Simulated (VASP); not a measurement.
# Mn (P4/nmm) in VASP: single point with PBE

Aim: the single point of Mn with PBE.

Everything below comes from runs of VASP 6.6.1. Logs are shortened: lines on timing, memory, paths and dates and some standing lists are left out, and cuts for length are marked.

### Step 1. The cell of the first run

Symmetry: P4/nmm, No. 129, tetragonal system. Conventional cell: a = 4.024 Å, b = 4.024 Å, c = 2.784 Å, α = 90.00°, β = 90.00°, γ = 90.00°. Mn (site symmetry -4m2) has 14 Mn at 2.27 to 2.85 Å within 3.0 Å. Within 3.0 Å of Mn (site symmetry 4mm) lie 14 Mn at 2.27 to 2.93 Å.

### Step 2. Single point, PBE

POSCAR

```
Mn
1.0
    4.0244010000      0.0000000000      0.0000000000
    0.0000000000      4.0244010000      0.0000000000
    0.0000000000      0.0000000000      2.7842910000
Mn
4
Direct
    0.0000000000      0.0000000000      0.0000000000
    0.5000000000      0.5000000000      0.0000000000
    0.0000000000      0.5000000000      0.6250000000
    0.5000000000      0.0000000000      0.3750000000
```

INCAR.step1

```
PREC = Accurate
ENCUT = 520
EDIFF = 1E-7
ISMEAR = -1
SIGMA = 0.1
LREAL = False
LASPH = True
NELM = 80
ALGO = Normal
ISIF = 2
LWAVE = False
LCHARG = True
LMAXMIX = 4
GGA = PE
NBANDS = 34
```

KPOINTS.step1

```
regular mesh
0
Gamma
  8 8 12
```

INCAR.step2

```
PREC = Accurate
ENCUT = 520
EDIFF = 1E-7
ISMEAR = -5
SIGMA = 0.1
LREAL = False
LASPH = True
NELM = 80
ALGO = Normal
ISIF = 2
LWAVE = False
LCHARG = False
LMAXMIX = 4
GGA = PE
LORBIT = 11
NEDOS = 1001
ICHARG = 11
```

KPOINTS.step2

```
regular mesh
0
Gamma
  12 12 18
```

Potentials or basis: VASP PAW PBE potentials, release 64 (Mn_pv).

Launch:

```sh
$ cat potpaw_PBE.64/Mn_pv/POTCAR > POTCAR
$ cp INCAR.step1 INCAR
$ cp KPOINTS.step1 KPOINTS
$ mpirun -np 1 vasp_std > vasp.out
$ cp INCAR.step2 INCAR
$ cp KPOINTS.step2 KPOINTS
$ mpirun -np 1 vasp_std > vasp.out
```

OUTCAR:

```text
PREC = Accurate
   ENCUT = 520
   EDIFF = 1E-7
   ISMEAR = -5
   LREAL = False
   LASPH = True
   NELM = 80
   ISIF = 2
   GGA = PE
   LORBIT = 11
   ICHARG = 11

 ion  position               nearest neighbor table
   1  0.000  0.000  0.000-   3 2.27   4 2.27   3 2.27   4 2.27   3 2.66   3 2.66   4 2.66   4 2.66
                             2 2.85   2 2.85   2 2.85   2 2.85
   2  0.500  0.500  0.000-   3 2.27   4 2.27   4 2.27   3 2.27   3 2.66   4 2.66   3 2.66   4 2.66
                             1 2.85   1 2.85   1 2.85   1 2.85
   3  0.000  0.500  0.625-   1 2.27   2 2.27   1 2.27   2 2.27   1 2.66   1 2.66   2 2.66   2 2.66
                             4 2.93   4 2.93   4 2.93   4 2.93
   4  0.500  0.000  0.375-   1 2.27   2 2.27   2 2.27   1 2.27   2 2.66   1 2.66   1 2.66   2 2.66
                             3 2.93   3 2.93   3 2.93   3 2.93

  LATTYP: Found a simple tetragonal cell.
 ALAT       =     4.0244010000
 C/A-ratio  =     0.6918522781

  Lattice vectors:

 A1 = (   4.0244010000,   0.0000000000,   0.0000000000)
 A2 = (   0.0000000000,   4.0244010000,   0.0000000000)
 A3 = (   0.0000000000,   0.0000000000,   2.7842910000)

Analysis of symmetry for initial positions (statically):
=====================================================================
 Subroutine PRICEL returns:
 Original cell was already a primitive cell.

 Routine SETGRP: Setting up the symmetry group for a
 simple tetragonal supercell.

 Subroutine GETGRP returns: Found 16 space group operations
 (whereof  8 operations were pure point group operations)
 out of a pool of 16 trial point group operations.

The static configuration has the point symmetry D_2d.
 The point group associated with its full space group is D_4h.

Analysis of symmetry for dynamics (positions and initial velocities):
=====================================================================
 Subroutine PRICEL returns:
 Original cell was already a primitive cell.

 Routine SETGRP: Setting up the symmetry group for a
 simple tetragonal supercell.

 Subroutine GETGRP returns: Found 16 space group operations
 (whereof  8 operations were pure point group operations)
 out of a pool of 16 trial point group operations.

The dynamic configuration has the point symmetry D_2d.
 The point group associated with its full space group is D_4h.

 Subroutine INISYM returns: Found 16 space group operations
 (whereof  8 operations are pure point group operations),
 and found     1 'primitive' translations

----------------------------------------------------------------------------------------

                                     Primitive cell

  volume of cell :      45.0938

  direct lattice vectors                    reciprocal lattice vectors
     4.024401000  0.000000000  0.000000000     0.248484184  0.000000000  0.000000000
     0.000000000  4.024401000  0.000000000     0.000000000  0.248484184  0.000000000
     0.000000000  0.000000000  2.784291000     0.000000000  0.000000000  0.359157861

  length of vectors
     4.024401000  4.024401000  2.784291000     0.248484184  0.248484184  0.359157861

  position of ions in fractional coordinates (direct lattice)
     0.000000000  0.000000000  0.000000000
     0.500000000  0.500000000  0.000000000
     0.000000000  0.500000000  0.625000000
     0.500000000  0.000000000  0.375000000

  ion indices of the primitive-cell ions
   primitive index   ion index
                 1           1
                 2           2
                 3           3
                 4           4

----------------------------------------------------------------------------------------

 KPOINTS: regular mesh

Automatic generation of k-mesh.
 Grid dimensions read from file:
 generate k-points for:   12   12   18

 Generating k-lattice:

  Cartesian coordinates                     Fractional coordinates (reciprocal lattice)
     0.020707015  0.000000000  0.000000000     0.083333333  0.000000000  0.000000000
     0.000000000  0.020707015  0.000000000     0.000000000  0.083333333  0.000000000
     0.000000000  0.000000000  0.019953215     0.000000000  0.000000000  0.055555556

  Length of vectors
     0.020707015  0.020707015  0.019953215

  Shift w.r.t. Gamma in fractional coordinates (k-lattice)
     0.000000000  0.000000000  0.000000000

 TETIRR: Found   3888 inequivalent tetrahedra from    15552

 Subroutine IBZKPT returns following result:
 ===========================================

 Found    280 irreducible k-points:

 Following reciprocal coordinates:
            Coordinates               Weight
  0.000000  0.000000  0.000000      1.000000
  0.083333  0.000000  0.000000      4.000000
  0.166667  0.000000  0.000000      4.000000
  0.250000  0.000000  0.000000      4.000000
  0.333333  0.000000  0.000000      4.000000
  0.416667  0.000000  0.000000      4.000000
[... 16 lines left out ...]
  0.333333  0.333333  0.000000      4.000000
  0.416667  0.333333  0.000000      8.000000
 [... further k-points ...]
   k-points           NKPTS =    280   k-points in BZ     NKDIM =    280   number of bands    NBANDS=     31
   number of dos      NEDOS =   1001   number of ions     NIONS =      4
   total plane-waves  NPLWV =  21600
   dimension x,y,z NGX =    30 NGY =   30 NGZ =   24
   dimension x,y,z NGXF=    60 NGYF=   60 NGZF=   48
   ions per type =               4
   NGX,Y,Z   is equivalent  to a cutoff of  12.39, 12.39, 14.33 a.u.
   NGXF,Y,Z  is equivalent  to a cutoff of  24.79, 24.79, 28.66 a.u.
 SYSTEM =  unknown system
   PREC   = accura    normal or accurate (medium, high low for compatibility)
   ISTART =      0    job   : 0-new  1-cont  2-samecut
   ICHARG =     11    charge: 1-file 2-atom 10-const
   ISPIN  =      1    spin polarized calculation?
   LNONCOLLINEAR =      F non collinear calculations
   LSORBIT =      F    spin-orbit coupling
   LASPH  =      T    aspherical Exc in radial PAW
   ENCUT  =  520.0 eV  38.22 Ry    6.18 a.u.   7.48  7.48  5.18*2*pi/ulx,y,z
   NELM   =     80;   NELMIN=  2; NELMDL=  0     # of ELM steps
   EDIFF  = 0.1E-06   stopping-criterion for ELM
   LREAL  =      F    real-space projection
   EDIFFG = 0.1E-05   stopping-criterion for IOM
   NSW    =      0    number of steps for IOM
   IBRION =     -1    ionic relax: 0-MD 1-quasi-New 2-CG
   NFREE  =      0    steps in history (QN), initial steepest desc. (CG)
   ISIF   =      2    stress and relaxation
   ISYM   =      2    0-nonsym 1-usesym 2-fastsym
   POTIM  = 0.5000    time-step for ionic-motion
   TEBEG  =    0.0;   TEEND  =   0.0 temperature during run
   PSTRESS=    0.0 pullay stress
   NELECT =      52.0000    total number of electrons
   NUPDOWN=      -1.0000    fix difference up-down
   EMIN   =  10.00;   EMAX   =-10.00  energy-range for DOS
   EFERMI =   0.00;   METHOD = LEGACY
   ISMEAR =    -5;   SIGMA  =   0.10  broadening in eV -4-tet -1-fermi 0-gaus
   EFERMI_NEDOS =   21; number of points for ismear=-14 and -15
   IALGO  =     38    algorithm
   IMIX   =      4    mixing-type and parameters
     AMIX     =   0.40;   BMIX     =  1.00
     AMIX_MAG =   1.60;   BMIX_MAG =  1.00
  volume/ion in A,a.u.               =      11.27        76.08
  Fermi-wavevector in a.u.,A,eV,Ry     =   1.716736  3.244161 40.098863  2.947183
  Thomas-Fermi vector in A             =   2.793867
   LORBIT       =     11    0 simple, 1 ext, 2 COOP (PROOUT), +10 PAW based schemes
   GGA     = PE    functional components
   LHFCALC =     F    Hartree Fock is set to
   AEXX    =    0.0000 exact exchange contribution
   IVDW    =     0    specifies the selected vdW correction
   LEPSILON=     F    determine dielectric tensor
   LRPA    =     F    only Hartree local field effects (RPA)
 non-spin polarized calculation
 Fermi weights with tetrahedron method with Bloechl corrections
  energy-cutoff  :      520.00
  volume of cell :       45.09
 maximum number of plane-waves:      1238
 NGX is ok and might be reduce to    30

 number of electron      52.0000076 magnetization

 Free energy of the ion-electron system (eV)
  ---------------------------------------------------
  ext. energy  EPLUGINS =         0.00000000
  ---------------------------------------------------
  free energy    TOTEN  =       -35.14692677 eV

  energy without entropy =      -35.14692677  energy(sigma->0) =      -35.14692677

 E-fermi :  10.1407     XC(G=0): -13.6931

 val. band max:       10.2050519933   @ k =   0.3333   0.3333   0.4444
 cond. band min:      10.1017371240   @ k =   0.1667   0.0000   0.2778
 fundamental gap:     -0.1033148693
 Fermi energy:        10.1406777250

 k-point     1 :       0.0000    0.0000    0.0000
  band No.  band energies     occupation
      1     -38.6239      2.00000
      2     -38.6239      2.00000
      3     -38.4225      2.00000
      4     -38.4225      2.00000
      5     -38.1102      2.00000
      6     -37.9290      2.00000
[... 23 lines left out ...]
     30      10.9883      0.00000
     31      11.0999      0.00000

 k-point     2 :       0.0833    0.0000    0.0000
  band No.  band energies     occupation
      1     -38.6205      2.00000
      2     -38.6114      2.00000
      3     -38.4259      2.00000
      4     -38.4142      2.00000
      5     -38.1111      2.00000
      6     -37.9316      2.00000
[... 23 lines left out ...]
     30      11.1089      0.00000
     31      11.1584      0.00000

 k-point     3 :       0.1667    0.0000    0.0000
  band No.  band energies     occupation
      1     -38.6105      2.00000
      2     -38.5750      2.00000
      3     -38.4361      2.00000
      4     -38.3904      2.00000
      5     -38.1143      2.00000
      6     -37.9518      2.00000
[... 703 lines left out ...]
     30      11.0398      0.00000
     31      11.1983      0.00000

 k-point    24 :       0.4167    0.3333    0.0000
  band No.  band energies     occupation
      1     -38.4193      2.00000
      2     -38.3874      2.00000
      3     -38.3002      2.00000
      4     -38.2606      2.00000
      5     -38.1686      2.00000
      6     -38.1171      2.00000
[... 23 lines left out ...]
     30      10.8519      0.00000
     31      11.1342      0.00000

 [... further k-points ...]

------------------------ aborting loop because EDIFF is reached ----------------------------------------

  FORCE on cell =-STRESS in cart. coord.  units (eV):
  Direction    XX          YY          ZZ          XY          YZ          ZX
  --------------------------------------------------------------------------------------
  -------------------------------------------------------------------------------------
  Total       -1.3796526     -1.3796526     -2.8999244      0.0000000      0.0000000      0.0000000
  in kB      -49.0188609    -49.0188609   -103.0339014      0.0000000      0.0000000      0.0000000
  external PRESSURE =     -67.0238744 kB  Pullay stress =       0.0000000 kB

 VOLUME and BASIS-vectors are now :
 -----------------------------------------------------------------------------
  energy-cutoff  :      520.00
  volume of cell :       45.09
      direct lattice vectors                 reciprocal lattice vectors
     4.024401000  0.000000000  0.000000000     0.248484184  0.000000000  0.000000000
     0.000000000  4.024401000  0.000000000     0.000000000  0.248484184  0.000000000
     0.000000000  0.000000000  2.784291000     0.000000000  0.000000000  0.359157861

 POSITION                                       TOTAL-FORCE (eV/Angst)
 -----------------------------------------------------------------------------------
      0.00000      0.00000      0.00000        -0.000000     -0.000000      0.000000
      2.01220      2.01220      0.00000         0.000000     -0.000000      0.000000
      0.00000      2.01220      1.74018        -0.000000     -0.000000     -1.011791
      2.01220      0.00000      1.04411         0.000000      0.000000      1.011791
 -----------------------------------------------------------------------------------
    total drift:                                0.000000      0.000000     -0.000000

  FREE ENERGIE OF THE ION-ELECTRON SYSTEM (eV)
  ---------------------------------------------------
  free  energy   TOTEN  =       -35.1469267695 eV

  energy  without entropy=      -35.1469267695  energy(sigma->0) =      -35.14692677

 total charge

# of ion       s       p       d       tot
------------------------------------------
    1        0.411   6.383   5.164  11.959
    2        0.411   6.383   5.164  11.959
    3        0.418   6.376   5.175  11.970
    4        0.418   6.376   5.175  11.970
--------------------------------------------------
tot          1.659  25.520  20.679  47.858
```

Run time: 9.5 min. Hardware: 1 thread of Intel Xeon 8259CL, shared host; peak memory 0.37 GiB.

What came out:

- Valence electrons inside the program's atomic spheres: Mn 11.96, 11.97 (each value once)

Levels at points of the mesh, in eV from the Fermi level:
| k point | band 22 | band 23 | band 24 | band 25 | band 26 | band 27 | band 28 | band 29 | band 30 | band 31 |
| --- | --- | --- | --- | --- | --- | --- | --- | --- | --- | --- |
| (0.00, 0.00, 0.00) | -1.24 | -0.57 | -0.11 | -0.06 | 0.28 | 0.45 | 0.53 | 0.53 | 0.85 | 0.96 |
| (0.50, 0.00, 0.00) | -1.75 | -1.49 | -1.49 | -0.61 | -0.61 | 0.59 | 0.59 | 0.64 | 0.64 | 0.75 |
| (0.50, 0.50, 0.00) | -1.85 | -1.67 | -1.67 | -0.52 | -0.52 | 0.36 | 0.36 | 0.48 | 0.48 | 0.71 |
| (0.00, 0.00, 0.50) | -1.78 | -1.01 | -1.01 | -0.98 | -0.98 | -0.53 | 0.18 | 0.18 | 0.51 | 0.79 |
| (0.50, 0.00, 0.50) | -2.08 | -1.76 | -1.76 | -0.17 | -0.17 | 0.50 | 0.50 | 0.82 | 0.82 | 1.34 |
| (0.50, 0.50, 0.50) | -0.41 | 0.23 | 0.23 | 0.29 | 0.29 | 0.87 | 0.87 | 0.95 | 0.95 | 1.71 |

Caveat: the run has no spin polarisation; tetrahedron occupations give inexact forces and stress in metals. Spin polarisation is off, so any magnetic state and its effect on volume and gap are missing.
